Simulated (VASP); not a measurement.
Set up this calculation in VASP 6.6.1, as the native input.

```
Task                   : single point
Functional             : PBE
Potentials or basis    : VASP PAW PBE potentials, release 64 (Tl_d, Br)
Cutoff                 : 500 eV
k mesh                 : 5 × 5 × 5
Occupations            : methfessel-paxton, width 0.15 eV
Spin                   : non-collinear spin, zero start, spin-orbit coupling
Starting moments       : [[0.0, 0.0, 0.0], [0.0, 0.0, 0.0]] μB
Dipole correction      : no
Further INCAR settings : ALGO = Normal; EDIFF = 1e-06; NBANDS = 32
```

The structure of TlBr lies in POSCAR:

```
TlBr
1.0
    4.0007890000      0.0000000000      0.0000000000
    0.0000000000      4.0007890000      0.0000000000
    0.0000000000      0.0000000000      4.0007890000
Tl Br
1 1
Direct
    0.0000000000      0.0000000000      0.0000000000
    0.5000000000      0.5000000000      0.5000000000
```

One way to write it, as run:

INCAR

```
SYSTEM = TlBr
ALGO = Normal
EDIFF = 1E-6
ENCUT = 500
GGA = PE
GGA_COMPAT = .FALSE.
ISIF = 2
ISMEAR = 1
LASPH = .TRUE.
LCHARG = .FALSE.
LNONCOLLINEAR = .TRUE.
LORBIT = 11
LORBMOM = .TRUE.
LREAL = .FALSE.
LSORBIT = .TRUE.
LWAVE = .FALSE.
MAGMOM = 0 0 0 0 0 0
NBANDS = 32
NELM = 200
PREC = Accurate
SIGMA = 0.15
```

KPOINTS

```
k-points
0
G
  5 5 5
  0 0 0
```

Potentials or basis: VASP PAW PBE potentials, release 64 (Tl_d, Br).

The run is started by

```bash
$ cat potpaw_PBE.64/Tl_d/POTCAR potpaw_PBE.64/Br/POTCAR > POTCAR
$ mpirun -np 1 vasp_ncl > vasp.out
```

Results of the run:

```json
{
 "Pressure": "0.7 GPa",
 "Net moment": "0.00 μB per cell",
 "Valence electrons inside the program's atomic spheres": "Tl 11.11; Br 4.84"
}
```

Wall time 33 s on 1 thread of AMD EPYC 7R13 Processor (Zen 3), with other jobs on the host, peak memory 0.25 GiB.
